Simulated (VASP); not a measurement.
A run of VASP 6.6.1 is set up as follows.

The input INCAR:

```
SYSTEM = V2N3
ALGO = Normal
EDIFF = 1E-6
EDIFFG = -0.01
ENCUT = 600
GGA = PS
IBRION = 2
ISIF = 4
ISMEAR = 0
LASPH = .TRUE.
LCHARG = .FALSE.
LREAL = .FALSE.
LWAVE = .FALSE.
NELM = 100
NSW = 50
PREC = Accurate
SIGMA = 0.1
```

KPOINTS

```
k-points
0
G
  12 12 6
  0 0 0
```

File POSCAR:

```
V2N3
1.0
    2.7175950840      0.0000000000      0.0000000000
   -1.3587975420      2.3535063799      0.0000000000
    0.0000000000      0.0000000000      6.0942127214
V N
2 3
Direct
    0.6666666667      0.3333333333      0.3021995846
    0.3333333333      0.6666666667      0.6978004154
    0.0000000000      0.0000000000      0.5000000000
    0.0000000000      0.0000000000      0.1075313384
    0.0000000000      0.0000000000      0.8924686616
```

Potentials or basis: VASP PAW PBE potentials, release 64 (V_sv, N).

Run with:

```bash
$ cat potpaw_PBE.64/V_sv/POTCAR potpaw_PBE.64/N/POTCAR > POTCAR
$ mpirun -np 1 vasp_std > vasp.out
```

Problem. Estimate the band gap on the k mesh.

Solution. Zero (an odd number of electrons rules out a gap without spin polarisation).

The path:
```
step  energy change (eV)  largest force (eV/Å)  pressure (GPa)  volume (Å³)
   1              0.0000                0.2568           24.13        38.98
   2              0.0144                1.0337           22.20        38.98
   3             -0.0027                0.1432           23.54        38.98
   4             -0.0029                0.1003           23.14        38.98
   5             -0.0033                0.0438           23.31        38.98
   6             -0.0034                0.0231           23.41        38.98
   7             -0.0034                0.0091           23.34        38.98
```

Caveat: the PAW data sets were made with another functional, which shifts forces and pressure a little; the run has no spin polarisation. With open d or f shells a metallic result of PBEsol can be an artefact of self-interaction; +U or a hybrid may open a gap.

The PBEsol cell relaxation behind this (5 atoms in its input) took 8.5 min (wall time) on one MPI rank of Intel Xeon 8259CL. The host was shared with other jobs, which can slow a run.
